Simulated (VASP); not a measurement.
Write the native input for VASP 6.6.1 that does the following.

```yaml
Task: relaxation of cell and atoms
Functional: PBE
Potentials_or_basis: VASP PAW PBE potentials, release 64 (Tm_3, O), 4f in core
Cutoff: 600 eV
k_mesh: 8 × 8 × 4
Occupations: gaussian, width 0.2 eV
Spin: no spin polarisation
Dipole_correction: no
Mended: yes
Further_INCAR_settings: ALGO = Normal; EDIFF = 1e-07; IBRION = 2; EDIFFG = -0.025; NSW = 80; ISIF = 3
```

The structure of TmO lies in POSCAR:

```
TmO
1.0
    0.0141897878      2.8708853787     -0.0273772129
    0.0536326049     -0.0273772129      2.8551580480
    5.8022071490      0.0283795756      0.1072652099
Tm O
2 2
Direct
    0.0050291928      0.0119221763      0.4943112407
    0.0011524321     -0.0222845877     -0.0041542274
    0.4851037100      0.4978061552      0.2522408843
    0.5087146651      0.5125562562      0.7576021024
```

These files were run (other wordings do the same):

INCAR

```
SYSTEM = TmO
  ALGO = Normal
  EDIFF = 1E-7
  EDIFFG = -0.025
  ENCUT = 600
  GGA = PE
  GGA_COMPAT = .False.
  IBRION = 2
  ISIF = 3
  ISMEAR = 0
  LASPH = .True.
  LCHARG = .False.
  LMAXMIX = 6
  LREAL = .False.
  LWAVE = .False.
  NELM = 200
  NELMIN = 4
  NSW = 80
  PREC = Accurate
  SIGMA = 0.2
```

KPOINTS

```
k-points
0
Gamma
  8 8 4
  0 0 0
```

Potentials or basis: VASP PAW PBE potentials, release 64 (Tm_3, O), 4f in core.

Launch:

```bash
$ cat potpaw_PBE.64/Tm_3/POTCAR potpaw_PBE.64/O/POTCAR > POTCAR
$ mpirun -np 1 vasp_std > vasp.out
```

It gave:

```json
{"Relaxed volume": "12.31 Å³/atom", "Relaxed cell": "a = 2.910 Å, b = 2.909 Å, c = 5.818 Å, α = 90.11°, β = 89.97°, γ = 89.98°", "Space group after relaxing (to 0.1 Å)": "Pm-3m (No. 221)", "Energy gained by relaxing": "23.4 meV/atom", "Ionic steps": "10", "Pressure after relaxing": "0.0 GPa", "Largest force after relaxing": "0.018 eV/Å", "Band gap on the k mesh": "zero (bands 15 and 16 overlap by 4.66 eV)"}
```

Caveat: spin-orbit coupling is left out, which moves the levels of the heavy elements; the 4f electrons are frozen in the core, so they carry no moment and show no levels; the run has no spin polarisation.

Run time: 9.3 min on 1 thread of Intel(R) Xeon(R) Platinum 8488C (Sapphire Rapids), with other jobs on the host, peak memory 0.29 GiB.
